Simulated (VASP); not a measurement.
SnSe:

```
Sn Se
1.0
    11.42000    0.00000    0.00000
     0.00000    4.19000    0.00000
     0.00000    0.00000    4.46000
Sn Se
4 4
Direct
  0.12300 0.25000 0.09100
  0.37700 0.75000 0.59100
  0.62300 0.25000 0.40900
  0.87700 0.75000 0.90900
  0.35700 0.25000 0.01600
  0.14300 0.75000 0.51600
  0.85700 0.25000 0.48400
  0.64300 0.75000 0.98400
```

```yaml
Program: VASP 6.6.1
Task: relaxation of the atoms
Functional: PBE
Potentials_or_basis: VASP PAW PBE potentials, release 64 (Sn_d, Se)
Cutoff: 520 eV
k_mesh: 2 × 4 × 4
Occupations: gaussian, width 0.01 eV
Spin: no spin polarisation
```

At the start: pressure 2.4 GPa; volume 26.68 Å³/atom.

Q: How do energy, volume and symmetry change on relaxing?

A: Over 10 steps the energy falls by 4.4 meV/atom at a fixed cell; space group Pnma (No. 62, to 0.1 Å) before and after.

The path:
```csv
step,energy change (eV),largest force (eV/Å),pressure (GPa)
1,0.0000,0.2886,2.39
2,-0.0226,0.1587,2.03
3,-0.0319,0.0407,1.65
4,-0.0319,0.0389,1.63
5,-0.0326,0.0330,1.67
6,-0.0338,0.0217,1.73
7,-0.0333,0.0587,1.87
8,-0.0341,0.0294,1.78
9,-0.0346,0.0208,1.76
10,-0.0351,0.0091,1.73
```

Final structure:
```cif
data_structure
_symmetry_space_group_name_H-M 'P 1'
_symmetry_Int_Tables_number 1
_cell_length_a 11.4200
_cell_length_b 4.1900
_cell_length_c 4.4600
_cell_angle_alpha 90.000
_cell_angle_beta 90.000
_cell_angle_gamma 90.000
_cell_volume 213.41
loop_
_atom_site_label
_atom_site_type_symbol
_atom_site_fract_x
_atom_site_fract_y
_atom_site_fract_z
_atom_site_occupancy
Sn1 Sn 0.11865 0.25000 0.09537 1
Sn2 Sn 0.38135 0.75000 0.59537 1
Sn3 Sn 0.61865 0.25000 0.40463 1
Sn4 Sn 0.88135 0.75000 0.90463 1
Se1 Se 0.35817 0.25000 0.01427 1
Se2 Se 0.14183 0.75000 0.51427 1
Se3 Se 0.85817 0.25000 0.48573 1
Se4 Se 0.64183 0.75000 0.98573 1
```

Cost: the PBE relaxation behind this (8 atoms in its input) took 5.1 min of wall time on 2 MPI ranks of Intel Xeon Platinum 8488C (Sapphire Rapids). Command: `mpirun -np 2 vasp_std > vasp.out`. The host was shared with other jobs.
